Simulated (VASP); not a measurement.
Set up this calculation in VASP 6.6.1, as the native input.

```yaml
Task: single point
Functional: PBEsol
Potentials_or_basis: VASP PAW PBE potentials, release 64 (Si, Ge_d)
Cutoff: 500 eV
k_mesh: 4 × 4 × 2
Occupations: gaussian, width 0.01 eV
Spin: no spin polarisation
Dipole_correction: no
Further_INCAR_settings: ALGO = Normal; EDIFF = 1e-06; NBANDS = 26
```

The structure of SiGe lies in POSCAR:

```
SiGe
1.0
    3.9252813520      0.0000000000      0.0000000000
    0.0000000000      3.9305886215      0.0000000000
    0.0000000000      0.0000000000      5.5368564576
Si Ge
2 2
Direct
    0.7500000000      0.0000000000      0.8799877308
    0.2500000000      0.0000000000      0.1200122692
    0.2500000000      0.5000000000      0.3693836835
    0.7500000000      0.5000000000      0.6306163165
```

One way to write it, as run:

INCAR

```
SYSTEM = SiGe
PREC     = Accurate       ! precision mode
ENCUT    = 500            ! plane-wave cutoff, eV
EDIFF    = 1E-6           ! SCF threshold, eV
ISMEAR   = 0              ! smearing method
SIGMA    = 0.01           ! smearing width, eV
LREAL    = .FALSE.        ! projectors in reciprocal space
LASPH    = .TRUE.         ! aspherical terms in the spheres
NELM     = 120            ! most SCF steps
ALGO     = Normal         ! electronic algorithm
ISIF     = 2              ! what is computed and relaxed
LWAVE    = .FALSE.        ! write WAVECAR
LCHARG   = .FALSE.        ! write CHGCAR
GGA      = PS             ! functional
NBANDS   = 26             ! bands
GGA_COMPAT= .FALSE.
```

KPOINTS

```
Automatic mesh
0
G
  4 4 2
  0 0 0
```

Potentials or basis: VASP PAW PBE potentials, release 64 (Si, Ge_d).

Command:

```sh
$ cat potpaw_PBE.64/Si/POTCAR potpaw_PBE.64/Ge_d/POTCAR > POTCAR
$ mpirun -np 1 vasp_std > vasp.out
```

It gave:

```json
{"Pressure": "-0.2 GPa", "Largest force": "0.048 eV/Å", "Band gap on the k mesh": "0.29 eV (least direct gap 0.47 eV)"}
```

Caveat: the k points lie up to 0.57 Å⁻¹ apart; semilocal functionals underestimate gaps, and a narrow one can read as zero; the PAW data sets were made with another functional, which shifts forces and pressure a little.

Wall time 32 s on 1 thread of Intel Xeon 8481C (shared host), peak memory 0.19 GiB.
